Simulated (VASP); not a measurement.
Input of a VASP 6.6.1 run:

The input INCAR:

```
PREC     = Accurate       # precision mode
ENCUT    = 650            # plane-wave cutoff, eV
EDIFF    = 1E-6           # SCF threshold, eV
ISMEAR   = -1             # smearing method
SIGMA    = 0.05           # smearing width, eV
LREAL    = False          # projectors in reciprocal space
LASPH    = True           # aspherical terms in the spheres
NELM     = 120            # most SCF steps
ALGO     = Normal         # electronic algorithm
ISIF     = 2              # what is computed and relaxed
LWAVE    = False          # write WAVECAR
LCHARG   = False          # write CHGCAR
GGA      = PE             # functional
NELECT   = 98.0         
NBANDS   = 62             # bands
GGA_COMPAT= False
```

Contents of KPOINTS:

```
regular mesh
0
Gamma
  2 2 2
```

Contents of POSCAR:

```
LiCa4F8
1.0
    5.2991000000      0.0000000000      0.0000000000
    0.0000000000      5.2991000000      0.0000000000
    0.0000000000      0.0000000000      5.2991000000
Ca F Li
4 8 1
Direct
   -0.0173048253      0.0250608594     -0.0574248457
    0.4755147100      0.4826857391     -0.0425732672
    0.4567001944     -0.0104546055      0.4528127418
   -0.0107188013      0.4805910438      0.4434904040
    0.2871997132      0.2463437187      0.2116208413
    0.7294634938      0.7263497575      0.7652242834
    0.6724538129      0.6909852616      0.2612519107
    0.2445320904      0.2868411617      0.7017795475
    0.6933064105      0.2317752071      0.7526561114
    0.1942027892      0.7758864713      0.1762940877
    0.2299824498      0.7432582891      0.7009303467
    0.7399180993      0.2300579344      0.2121492329
    0.5064256194      0.4815912136      0.4849314034
```

Potentials or basis: VASP PAW PBE potentials, release 64 (Ca_sv, F, Li_sv).

The run is started by

```bash
$ cat potpaw_PBE.64/Ca_sv/POTCAR potpaw_PBE.64/F/POTCAR potpaw_PBE.64/Li_sv/POTCAR > POTCAR
$ mpirun -np 1 vasp_std > vasp.out
```

(1) Estimate the largest force.

## Answers

(1) 2.802 eV/Å.

Caveat: the k points lie up to 0.59 Å⁻¹ apart; the cell carries a net charge on a neutralising background, which shifts energy and pressure.

Cost: the PBE single point behind this (13 atoms in its input) needed 2.9 min of wall time on one MPI rank of Intel Xeon (Emerald Rapids). The host was shared with other jobs, which can slow a run.
